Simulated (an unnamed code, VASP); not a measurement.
Two plane-wave programs on Re4RuW

```
CELL_PARAMETERS angstrom
4.38957 0.00000 0.00000
-2.19479 3.80148 0.00000
0.00000 0.00000 5.49131
ATOMIC_POSITIONS crystal
Re 0.33333 0.66667 0.24444
Re 0.33333 0.66667 0.75556
Re 0.66667 0.33333 0.75556
Re 0.66667 0.33333 0.24444
Ru 0.00000 0.00000 0.50000
W 0.00000 0.00000 0.00000
```

Alike in both runs: functional PBE; k mesh 6 × 6 × 4; occupations gaussian, width 0.1 eV; no spin polarisation.

The unnamed code relaxed the structure, and its values are those at the end. VASP's run is a single point on that final structure, the one shown.

```csv
,VASP,unnamed code
version,VASP 6.6.1,unnamed code
potentials or method,"VASP PAW PBE potentials, release 64 (Re, Ru_pv, W_sv)","scalar-relativistic, plane waves, PAW"
plane-wave cutoff (eV),520,420
valence electrons in the cell,56,90
```

The unnamed code gave:

| Property | Result |
| --- | --- |
| gap on the k mesh at the Fermi level (eV) | none |
| pressure (GPa) | 0.0 |
| rms of the force components (eV/Å) | 0.001 |

Question: What did VASP give for the same quantities?

Answer: gap on the k mesh at the Fermi level (eV): none; pressure (GPa): -0.4; rms of the force components (eV/Å): 0.009.

A gap of «none» marks a metal or a gap that the smearing closes. The functional is the same, so the differences come from potentials, cutoffs and numerics. VASP's potentials hold 56 valence electrons a cell and the unnamed code's 90, so a difference there can come from the potentials and not from the codes.

Neither program's run includes spin-orbit coupling.

Time and hardware:

|  | unnamed code | VASP |
| --- | --- | --- |
| wall time | 27 s | not given |
| run on | 1 thread | 1 core |
| processor | AMD EPYC 7B13 (Zen 3) | Intel Xeon Platinum 8259CL (Skylake/Cascade Lake) |
| launch command | `dft run input.yaml --threads 1 --pin off --max-ram 2560MiB --backend cpu --events-out ev --progress --plain --runs-dir out` | `mpirun -np 1 vasp_std > vasp.out` |

Each time is that of a single run on a shared host, so it is rough. The unnamed code's time covers its whole relaxation, of 6 steps. The unnamed code was a development build.
